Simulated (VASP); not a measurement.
## P: relaxation of cell and atoms with PBEsol+D4

The system is P.

```
P
1.0
    -1.24036    1.24036    1.24036
     1.24036   -1.24036    1.24036
     1.24036    1.24036   -1.24036
P
1
Direct
  0.00000 0.00000 0.00000
```

This isn't the form of P at room conditions, which is orthorhombic.

```json
{"Program": "VASP 6.6.1", "Task": "relaxation of cell and atoms", "Functional": "PBEsol", "Dispersion": "D4", "Potentials or basis": "VASP PAW PBE potentials, release 64 (P)", "Cutoff": "500 eV", "k mesh": "24 × 24 × 24", "Occupations": "gaussian, width 0.1 eV", "Spin": "no spin polarisation", "Target pressure": "200 GPa", "Dipole correction": "no", "Further INCAR settings": "ALGO = Normal; EDIFF = 1e-07; IBRION = 2; EDIFFG = -0.004; NSW = 70; ISIF = 3"}
```

```json
{"Relaxed volume": "7.63 Å³/atom", "Relaxed cell": "a = 2.148 Å, b = 2.148 Å, c = 2.148 Å, α = 109.47°, β = 109.47°, γ = 109.47°", "Space group after relaxing (to 0.1 Å)": "Im-3m (No. 229)", "Energy change on relaxing (the run minimises the enthalpy)": "+5.7 meV/atom", "Ionic steps": "3", "Pressure after relaxing": "200.0 GPa", "Band gap on the k mesh": "zero (an odd number of electrons rules out a gap without spin polarisation)", "Dispersion energy per atom": "-0.501 eV"}
```

The path:
| step | energy change (eV) | largest force (eV/Å) | pressure (GPa) | volume (Å³) |
| --- | --- | --- | --- | --- |
| 1 | 0.0000 | 0.0000 | 199.57 | 7.63 |
| 2 | 0.0280 | 0.0000 | 201.88 | 7.61 |
| 3 | 0.0057 | 0.0000 | 200.04 | 7.63 |

Final structure:
```
P
1.0
    -1.24011    1.24011    1.24011
     1.24011   -1.24011    1.24011
     1.24011    1.24011   -1.24011
P
1
Direct
  0.00000 0.00000 0.00000
```

Levels at points of the mesh, in eV from the Fermi level:
| k point | band 1 | band 2 | band 3 | band 4 | band 5 | band 6 |
| --- | --- | --- | --- | --- | --- | --- |
| (0.00, 0.00, 0.00) | -24.86 | 13.96 | 13.96 | 13.96 | 15.89 | 15.89 |
| (0.50, 0.00, 0.00) | -14.08 | -12.96 | 5.65 | 6.25 | 9.27 | 12.01 |
| (0.50, 0.50, 0.50) | -4.28 | -4.28 | -4.28 | -1.86 | -1.86 | 2.95 |

Run time: 21 s on 1 thread of Intel Xeon 8481C (shared host), peak memory 0.12 GiB.

Caveat: the cell is relaxed towards a set pressure, so the run minimises the enthalpy, not the energy; the PAW data sets were made with another functional, which shifts forces and pressure a little; an odd number of electrons without spin polarisation forces a metal; a magnetic or distorted state may lie lower.
